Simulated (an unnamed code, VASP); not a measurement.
## One calculation of Zn4HO4, two programs

Contents of INCAR:

```
PREC = Accurate
ENCUT = 520
EDIFF = 1E-6
ISMEAR = 0
SIGMA = 0.05
LREAL = False
LASPH = True
NELM = 80
ALGO = Normal
ISIF = 2
LWAVE = False
LCHARG = False
GGA = PE
NBANDS = 46
```

File KPOINTS:

```
regular mesh
0
Gamma
  4 4 8
```

File POSCAR:

```
Zn4HO4
1.0
    5.6098780345      0.0000000000      0.0000000000
    0.0000000000      5.6098780345      0.0000000000
    0.0000000000      0.0000000000      3.2790255992
Zn O H
4 4 1
Direct
    0.1816262562      0.1816262562      0.5000000000
    0.8183737438      0.8183737438      0.5000000000
    0.6816262562      0.3183737438      0.0000000000
    0.3183737438      0.6816262562      0.0000000000
    0.8184651117      0.1815348883      0.5000000000
    0.1815348883      0.8184651117      0.5000000000
    0.6815348883      0.6815348883      0.0000000000
    0.3184651117      0.3184651117      0.0000000000
    0.9999176225      0.5683737438      0.2500000000
```

Input for the unnamed code:

```yaml
crystal:
  lattice:
    - [5.6098780345, 0.0, 0.0]
    - [0.0, 5.6098780345, 0.0]
    - [0.0, 0.0, 3.2790255992]
  atoms:
    - { symbol: Zn, position: [0.1816262562, 0.1816262562, 0.5] }
    - { symbol: Zn, position: [0.8183737438, 0.8183737438, 0.5] }
    - { symbol: Zn, position: [0.6816262562, 0.3183737438, 0.0] }
    - { symbol: Zn, position: [0.3183737438, 0.6816262562, 0.0] }
    - { symbol: O, position: [0.8184651117, 0.1815348883, 0.5] }
    - { symbol: O, position: [0.1815348883, 0.8184651117, 0.5] }
    - { symbol: O, position: [0.6815348883, 0.6815348883, 0.0] }
    - { symbol: O, position: [0.3184651117, 0.3184651117, 0.0] }
    - { symbol: H, position: [0.9999176225, 0.5683737438, 0.25] }
basis:
  ecutwfc: 420
kpoints:
  mp_grid: { grid: [4, 4, 8] }
hamiltonian:
  xc: pbe
  pseudopotentials: { kind: paw, paw: { folder: soft_1 } }
scf:
  occupations: { method: gaussian, width: 0.05 }
output:
  forces: true
  stress: true
  eigenvalues: true
  write_density: true
  write_potential: true
  elf: true
  volumetric_format: npy
```

Alike in both runs: task single point; functional PBE; k mesh 4 × 4 × 8; occupations gaussian, width 0.05 eV; no spin polarisation.

|  | VASP | unnamed code |
| --- | --- | --- |
| version | VASP 6.6.1 | unnamed code |
| potentials or method | VASP PAW PBE potentials, release 64 (Zn, O, H) | scalar-relativistic, plane waves, PAW |
| plane-wave cutoff (eV) | 520 | 420 |
| valence electrons in the cell | 73 | 73 |

VASP gave:

- gap on the k mesh at the Fermi level (eV): none
- pressure (GPa): 3.8
- traceless stress, the component that is largest in VASP (GPa): 0.63
- rms of the force components (eV/Å): 0.283

What did the unnamed code give for the same quantities?

gap on the k mesh at the Fermi level (eV): none; pressure (GPa): 3.0; traceless stress, the component that is largest in VASP (GPa): 0.50; rms of the force components (eV/Å): 0.281.

Atom by atom the forces differ by 0.003 eV/Å (rms over components). A gap of «none» marks a metal or a gap that the smearing closes.

Time and hardware:

- unnamed code: 28 s of wall time on 4 threads of an Arm Neoverse N1, started by `dft run input.yaml --threads 4 --pin off --max-ram 8192MiB --backend cpu --events-out ev --progress --plain --runs-dir out`.

Each time is that of a single run on a shared host, so it is rough. A run may also have computed things that aren't shown. The unnamed code was a development build. These times show the scale of the cost.
